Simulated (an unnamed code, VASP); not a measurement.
**Two plane-wave programs on AlHg**

Contents of INCAR:

```
PREC = Accurate
ENCUT = 500
EDIFF = 1E-7
ISMEAR = 0
SIGMA = 0.1
LREAL = False
LASPH = True
NELM = 120
ALGO = Normal
ISIF = 3
LWAVE = False
LCHARG = False
GGA = PE
IBRION = 2
NSW = 90
EDIFFG = -0.04
GGA_COMPAT = False
NELMIN = 4
```

The input KPOINTS:

```
regular mesh
0
Gamma
  6 6 6
```

File POSCAR:

```
AlHg
1.0
    0.0000000000      2.8800455700      2.8800455700
    2.8800455700      0.0000000000      2.8800455700
    2.8800455700      2.8800455700      0.0000000000
Al Hg
1 1
Direct
    0.0000000000      0.0000000000      0.0000000000
    0.7500000000      0.7500000000      0.7500000000
```

Input for the unnamed code:

```yaml
crystal:
  lattice:
    - [0.0, 2.88004557, 2.88004557]
    - [2.88004557, 0.0, 2.88004557]
    - [2.88004557, 2.88004557, 0.0]
  atoms:
    - { symbol: Al, position: [0.0, 0.0, 0.0] }
    - { symbol: Hg, position: [0.75, 0.75, 0.75] }
basis:
  ecutwfc: 420
kpoints:
  mp_grid: { grid: [6, 6, 6] }
hamiltonian:
  xc: pbe
scf:
  occupations: { method: gaussian, width: 0.1 }
  lower_state_search: "off"
output:
  forces: true
  stress: true
  eigenvalues: true
relax:
  adjacent_minimum: "off"
  f_tol: 0.04
  max_steps: 70
  cell: { stress_tol: 0.4 }
```

Change from the starting cell: species swapped into the InAs type (F-43m, No. 216).

Alike in both runs: task relaxation of cell and atoms; functional PBE; k mesh 6 × 6 × 6; occupations gaussian, width 0.1 eV; no spin polarisation.

```csv
,VASP,unnamed code
version,VASP 6.6.1,unnamed code
potentials or method,"VASP PAW PBE potentials, release 64 (Al, Hg), cutoff 500 eV","scalar-relativistic, plane waves, PAW"
valence electrons in the cell,15,23
```

```tsv
	VASP	unnamed code	unnamed code less VASP
gap on the k mesh at the Fermi level, each at its own relaxed structure (eV)	none	none	-
relaxed volume (Å³/atom)	28.82	28.78	-0.043
relaxed cell length with the largest relative difference (Å)	4.336	4.334	-0.0022
```

A gap of «none» marks a metal or a gap that the smearing closes. VASP's potentials hold 15 valence electrons a cell and the unnamed code's 23, so a difference there can come from the potentials and not from the codes.

Neither program's run includes spin-orbit coupling. Noted on VASP's run: the volume moved by over 15 %.

How long it took:

- unnamed code: 6.2 s of wall time on 1 thread of an Intel Xeon Platinum 8375C (Ice Lake), started by `dft run input.yaml --threads 1 --pin off --max-ram 2048MiB --backend cpu --events-out ev --progress --plain --runs-dir out`.

Each time is that of a single run on a host shared with other jobs, which can slow it. The unnamed code's time covers its whole relaxation, of 5 steps. The unnamed code was a development build. These times show the scale of the cost.
